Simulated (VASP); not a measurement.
HfC: single point with PBEsol

HfC:

```
Hf C
1.0
     2.92100    0.00000    0.00000
     0.00000    2.92100    0.00000
     0.00000    0.00000    2.92100
Hf C
1 1
Cartesian
  0.0000 0.0000 0.0000
  1.4605 1.4605 1.4605
```

```json
{"Program": "VASP 6.6.1", "Task": "single point", "Functional": "PBEsol", "Potentials or basis": "VASP PAW PBE potentials, release 64 (Hf_pv, C)", "Cutoff": "600 eV", "k mesh": "14 × 14 × 14", "Occupations": "fermi-dirac, width 0.15 eV", "Spin": "no spin polarisation"}
```

| Quantity | Value |
| --- | --- |
| Pressure | -11.5 GPa |
| Band gap on the k mesh | zero (bands 7 and 8 overlap by 1.83 eV) |

Levels at points of the mesh, in eV from the Fermi level:
```csv
k point,band 4,band 5,band 6,band 7,band 8,band 9,band 10,band 11
"(0.00, 0.00, 0.00)",-12.64,-1.86,-1.86,1.05,1.05,1.05,6.00,6.00
"(0.50, 0.00, 0.00)",-9.41,-6.68,-1.02,-1.02,-0.71,6.55,6.69,8.17
"(0.50, 0.50, 0.00)",-9.95,-2.62,-2.62,-1.20,1.93,3.06,3.06,4.61
"(0.50, 0.50, 0.50)",-7.24,-5.38,-5.38,-5.38,8.47,8.47,8.47,8.86
```

Wall time 22 s on 1 thread of Intel Xeon 8481C (shared host), peak memory 0.18 GiB.

Caveat: the cell stands under tension; the PAW data sets were made with another functional, which shifts forces and pressure a little; spin-orbit coupling is left out, which moves the levels of the heavy elements.
